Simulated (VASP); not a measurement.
Wanted: the native input for a VASP 6.6.1 run.

```
Task                   : single point
Functional             : PBE
Potentials or basis    : VASP PAW PBE potentials, release 64 (Zn, Sn_d, O)
Cutoff                 : 600 eV
k mesh                 : 3 × 3 × 3
Occupations            : gaussian, width 0.15 eV
Spin                   : no spin polarisation
Dipole correction      : no
Further INCAR settings : ALGO = Normal; EDIFF = 1e-06; NBANDS = 37
```

The structure of Zn2SnO3 lies in POSCAR:

```
Zn2SnO3
1.0
    6.2641335632      0.0000000036      0.0000000000
   -3.1320667848      5.4248987966      0.0000000000
    0.0000000000      0.0000000000      3.4599424233
Zn Sn O
2 1 3
Direct
    0.3333333333      0.6666666667      0.0000000000
    0.6666666667      0.3333333333      0.0000000000
    0.0000000000      0.0000000000      0.5000000000
    0.5000000000      0.0000000000      0.0000000000
    0.0000000000      0.5000000000      0.0000000000
    0.5000000000      0.5000000000      0.0000000000
```

The cell was generated, and may not be a known phase.

The input as run:

INCAR

```
SYSTEM = Zn2SnO3
  ALGO = Normal
  EDIFF = 1E-6
  ENCUT = 600
  GGA = PE
  GGA_COMPAT = .False.
  ISIF = 2
  ISMEAR = 0
  LASPH = .True.
  LCHARG = .True.
  LELF = .True.
  LREAL = .False.
  LVHAR = .True.
  LWAVE = .False.
  NBANDS = 37
  NELM = 120
  PREC = Accurate
  SIGMA = 0.15
```

KPOINTS

```
k-points
0
Gamma
  3 3 3
  0 0 0
```

Potentials or basis: VASP PAW PBE potentials, release 64 (Zn, Sn_d, O).

The run is started by

```console
$ cat potpaw_PBE.64/Zn/POTCAR potpaw_PBE.64/Sn_d/POTCAR potpaw_PBE.64/O/POTCAR > POTCAR
$ mpirun -np 1 vasp_std > vasp.out
```

Results of the run:

```yaml
Pressure: 0.3 GPa
Band_gap_on_the_k_mesh: zero (filled and empty bands touch)
```

Caveat: the k points lie up to 0.61 Å⁻¹ apart; semilocal functionals underestimate gaps, and a narrow one can read as zero; spin-orbit coupling is left out, which moves the levels of the heavy elements.

Wall time 29 s on 1 thread of Intel Xeon 8481C (shared host), peak memory 0.26 GiB.
